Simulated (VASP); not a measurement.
## Ge: single point with PBEsol

The system is Ge.

```xyz
4
Lattice="3.7971 0.0000 0.0000 -1.8985 3.2883 0.0000 0.0000 0.0000 6.2493" Properties=species:S:1:pos:R:3 pbc="T T T"
Ge    0.0000    0.0000    0.4446
Ge    0.0000    0.0000    3.5693
Ge   -0.1500    2.1922    4.9816
Ge    1.8985    1.0961    2.0070
```

This cell differs from its parent crystal: atom 3 (Ge) moved by (-0.150, -0.150) A along x and z.

* Program: VASP 6.6.1
* Task: single point
* Functional: PBEsol
* Potentials or basis: VASP PAW PBE potentials, release 64 (Ge_d)
* Cutoff: 520 eV
* k mesh: 12 × 12 × 8
* Occupations: gaussian, width 0.15 eV
* Spin: no spin polarisation

```yaml
Pressure: 0.6 GPa
Largest_force: 0.886 eV/Å
Band_gap_on_the_k_mesh: zero (bands 28 and 29 overlap by 3.87 eV)
```

Forces on the atoms (eV/Å):
```
Ge  -0.151  0.028 -0.031
Ge  -0.447  0.096 -0.283
Ge   0.661 -0.107  0.580
Ge  -0.064 -0.017 -0.266
```

Stress tensor (GPa, compression positive):
```
 0.58 -1.10  0.76
-1.10  0.46 -0.14
 0.76 -0.14  0.84
```

Levels at points of the mesh, in eV from the Fermi level:
| k point | band 25 | band 26 | band 27 | band 28 | band 29 | band 30 | band 31 | band 32 |
| --- | --- | --- | --- | --- | --- | --- | --- | --- |
| (0.00, 0.00, 0.00) | -0.70 | -0.17 | 0.62 | 1.23 | 1.29 | 2.27 | 2.74 | 2.91 |
| (0.50, 0.00, 0.00) | -5.26 | -4.06 | -2.78 | 0.56 | 0.92 | 1.50 | 1.76 | 2.41 |
| (0.00, 0.50, 0.00) | -5.28 | -4.23 | -2.68 | 0.60 | 0.99 | 1.54 | 1.86 | 2.47 |
| (0.50, 0.50, 0.00) | -5.21 | -4.35 | -2.66 | 0.82 | 1.03 | 1.57 | 1.73 | 2.58 |
| (0.00, 0.00, 0.50) | -0.19 | 0.30 | 0.36 | 0.74 | 1.11 | 1.42 | 2.97 | 3.43 |
| (0.50, 0.00, 0.50) | -2.05 | -1.99 | -1.62 | -1.53 | -1.35 | -1.06 | 2.65 | 3.05 |
| (0.00, 0.50, 0.50) | -1.98 | -1.87 | -1.75 | -1.45 | -1.23 | -1.16 | 2.72 | 2.99 |
| (0.50, 0.50, 0.50) | -2.10 | -1.90 | -1.63 | -1.39 | -1.34 | -1.01 | 2.81 | 3.08 |

Wall time 26 min on 1 thread of Oxide Virtual Turin-like Processor, on a shared host, peak memory 1 GiB.

Caveat: the cell differs from its parent crystal (atom 3 (Ge) moved by (-0.150, -0.150) A along x and z); the PAW data sets were made with another functional, which shifts forces and pressure a little.
